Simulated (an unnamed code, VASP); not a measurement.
# One calculation of TaN, two programs

INCAR

```
  ALGO = Normal
  EDIFF = 1E-6
  ENCUT = 700
  GGA = PE
  GGA_COMPAT = False
  ISIF = 2
  ISMEAR = 0
  ISPIN = 2
  LASPH = True
  LCHARG = False
  LDAU = True
  LDAUJ = 0 0
  LDAUL = 2 -1
  LDAUPRINT = 1
  LDAUTYPE = 2
  LDAUU = 4 0
  LMAXMIX = 4
  LORBIT = 11
  LREAL = False
  LWAVE = False
  MAGMOM = 0 0 0 0 0 0
  NBANDS = 40
  NELM = 200
  PREC = Accurate
  SIGMA = 0.05
```

Contents of KPOINTS:

```
k-points
0
Gamma
  4 4 7
```

POSCAR

```
TaN
1.0
    5.1850002000      0.0000000000      0.0000000000
   -2.5925001000      4.4903418900      0.0000000000
    0.0000000000      0.0000000000      2.9080005300
Ta N
3 3
Direct
    0.0000000000      0.0000000000      0.0000000000
    0.3333333333      0.6666666667      0.5000000000
    0.6666666667      0.3333333333      0.5000000000
    0.5000000000      0.0000000000      0.0000000000
    0.5000000000      0.5000000000      0.0000000000
    0.0000000000      0.5000000000      0.0000000000
```

Input for the unnamed code:

```yaml
crystal:
  lattice:
    - [5.1850002, 0.0, 0.0]
    - [-2.5925001, 4.49034189, 0.0]
    - [0.0, 0.0, 2.90800053]
  atoms:
    - { symbol: Ta, position: [0.0, 0.0, 0.0], spin: 2.0 }
    - { symbol: Ta, position: [0.3333333333, 0.6666666667, 0.5], spin: 2.0 }
    - { symbol: Ta, position: [0.6666666667, 0.3333333333, 0.5], spin: 2.0 }
    - { symbol: "N", position: [0.5, 0.0, 0.0] }
    - { symbol: "N", position: [0.5, 0.5, 0.0] }
    - { symbol: "N", position: [0.0, 0.5, 0.0] }
basis:
  ecutwfc: 420
  ecutrho_ratio: 4
kpoints:
  mp_grid: { grid: [4, 4, 7] }
hamiltonian:
  xc: pbe
  hubbard:
    sites:
      - { site: 0, l: d, u_eff: 4.0, starting_ns: [{ spin: up, occupation_matrix: s0up }, { spin: down, occupation_matrix: s0down }] }
      - { site: 1, l: d, u_eff: 4.0, starting_ns: [{ spin: up, occupation_matrix: s1up }, { spin: down, occupation_matrix: s1down }] }
      - { site: 2, l: d, u_eff: 4.0, starting_ns: [{ spin: up, occupation_matrix: s2up }, { spin: down, occupation_matrix: s2down }] }
    occupation_matrices:
      s0up:
        matrix:
          - [0.02, 0.0, 0.0, 0.0, 0.0]
          - [0.0, 0.97, 0.0, 0.0, 0.0]
          - [0.0, 0.0, 0.97, 0.0, 0.0]
          - [0.0, 0.0, 0.0, 0.02, 0.0]
          - [0.0, 0.0, 0.0, 0.0, 0.02]
      s0down:
        matrix:
          - [0.02, 0.0, 0.0, 0.0, 0.0]
          - [0.0, 0.02, 0.0, 0.0, 0.0]
          - [0.0, 0.0, 0.02, 0.0, 0.0]
          - [0.0, 0.0, 0.0, 0.02, 0.0]
          - [0.0, 0.0, 0.0, 0.0, 0.02]
      s1up:
        matrix:
          - [0.97, 0.0, 0.0, 0.0, 0.0]
          - [0.0, 0.02, 0.0, 0.0, 0.0]
          - [0.0, 0.0, 0.02, 0.0, 0.0]
          - [0.0, 0.0, 0.0, 0.02, 0.0]
          - [0.0, 0.0, 0.0, 0.0, 0.97]
      s1down:
        matrix:
          - [0.02, 0.0, 0.0, 0.0, 0.0]
          - [0.0, 0.02, 0.0, 0.0, 0.0]
          - [0.0, 0.0, 0.02, 0.0, 0.0]
          - [0.0, 0.0, 0.0, 0.02, 0.0]
          - [0.0, 0.0, 0.0, 0.0, 0.02]
      s2up:
        matrix:
          - [0.97, 0.0, 0.0, 0.0, 0.0]
          - [0.0, 0.02, 0.0, 0.0, 0.0]
          - [0.0, 0.0, 0.02, 0.0, 0.0]
          - [0.0, 0.0, 0.0, 0.02, 0.0]
          - [0.0, 0.0, 0.0, 0.0, 0.97]
      s2down:
        matrix:
          - [0.02, 0.0, 0.0, 0.0, 0.0]
          - [0.0, 0.02, 0.0, 0.0, 0.0]
          - [0.0, 0.0, 0.02, 0.0, 0.0]
          - [0.0, 0.0, 0.0, 0.02, 0.0]
          - [0.0, 0.0, 0.0, 0.0, 0.02]
    ns_hold: { iters: 10 }
scf:
  occupations: { method: gaussian, width: 0.05 }
  lower_state_search: "off"
  max_iter: 150
output:
  forces: true
  stress: true
  eigenvalues: true
  populations: true
  hubbard: { sites: [{ site: 0, l: d }, { site: 1, l: d }, { site: 2, l: d }] }
  write_density: true
  write_potential: true
  elf: true
  volumetric_format: npy
magnetization:
  spin_polarized: true
```

Alike in both runs: task single point; functional PBE; k mesh 4 × 4 × 7; occupations gaussian, width 0.05 eV; collinear spin; Hubbard terms Ta d U = 4.0 eV.

|  | VASP | unnamed code |
| --- | --- | --- |
| version | VASP 6.6.1 | unnamed code |
| potentials or method | VASP PAW PBE potentials, release 64 (Ta_sv_GW, N) | scalar-relativistic, plane waves, PAW |
| plane-wave cutoff (eV) | 700 | 420 |
| valence electrons in the cell | 54 | 54 |

```tsv
	VASP	unnamed code	unnamed code less VASP
gap on the k mesh at the Fermi level (eV)	none	none	-
pressure (GPa)	22.9	14.0	-8.95
traceless stress, the component that is largest in VASP (GPa)	3.14	-1.37	-4.510
```

The programs project onto different local orbitals, so the same U acts differently, and such runs can settle in different states. A gap of «none» marks a metal or a gap that the smearing closes. The unnamed code's warnings: filled band counts differ across k points, seeded moment not kept, specified occupation not kept, symmetry narrowed by occupation matrices.

Spin-orbit coupling is off throughout.

Cost of the runs:

|  | unnamed code | VASP |
| --- | --- | --- |
| wall time | 64 s | not given |
| run on | 4 threads | 1 core |
| processor | Intel Xeon at 2.5 GHz (Skylake/Cascade Lake) | Intel Xeon 6975P-C (Granite Rapids) |
| launch command | `dft run input.yaml --threads 4 --pin off --max-ram 6144MiB --backend cpu --events-out ev --progress --plain --runs-dir out` | `mpirun -np 1 vasp_std > vasp.out` |

Each run was timed once on a shared host, so it is rough. A run may also have computed things that aren't shown. The unnamed code was a development build. These times show the scale of the cost.
